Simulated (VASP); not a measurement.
Here is a VASP 6.6.1 calculation.

File POSCAR:

```
InP
1.0
    0.0000000000      2.9537876348      3.0424012639
    2.9537876348      0.0000000000      3.0424012639
    2.9537876348      2.9537876348      0.0000000000
In P
1 1
Direct
    0.0000000000      0.0000000000      0.0000000000
    0.2500000000      0.2500000000      0.2500000000
```

The input INCAR.step1:

```
SYSTEM = InP
PREC = Accurate
ENCUT = 520
ISMEAR = -1
SIGMA = 0.02
LREAL = .FALSE.
LASPH = .TRUE.
NELM = 150
MAGMOM = 0 0 0 0 0 0
LSORBIT = .TRUE.
GGA_COMPAT = .FALSE.
NBANDS = 30
GGA = PE
ALGO = Normal
EDIFF = 1E-4
LWAVE = .TRUE.
LCHARG = .FALSE.
```

File INCAR.step2:

```
SYSTEM = InP
PREC = Accurate
ENCUT = 520
EDIFF = 1E-7
ISMEAR = -1
SIGMA = 0.02
LREAL = .FALSE.
LASPH = .TRUE.
NELM = 150
ALGO = Normal
ISIF = 2
LWAVE = .FALSE.
LCHARG = .FALSE.
MAGMOM = 0 0 0 0 0 0
LORBIT = 11
LSORBIT = .TRUE.
GGA_COMPAT = .FALSE.
LORBMOM = .TRUE.
METAGGA = R2SCAN
LMIXTAU = .TRUE.
NBANDS = 30
ISTART = 1
```

The input KPOINTS:

```
Automatic mesh
0
G
  8 8 8
  0 0 0
```

Potentials or basis: VASP PAW PBE potentials, release 64 (In_d, P).

Command:

```console
$ cat potpaw_PBE.64/In_d/POTCAR potpaw_PBE.64/P/POTCAR > POTCAR
$ cp INCAR.step1 INCAR
$ mpirun -np 1 vasp_ncl > vasp.out
$ cp INCAR.step2 INCAR
$ mpirun -np 1 vasp_ncl > vasp.out
```

(1) What does it give for the pressure?

(2) Predict the net moment.

Answers

(1) -2.1 GPa.

(2) 0.00 μB per cell.

Caveat: the cell differs from its parent crystal (uniaxial z strain +3.0%); the PAW data sets were made with another functional, which shifts forces and pressure a little.

The r2SCAN single point with spin-orbit coupling behind this (2 atoms in its input) took 33 min (wall time) on one MPI rank of virtual AMD Turin. The host was shared, so the time is rough.
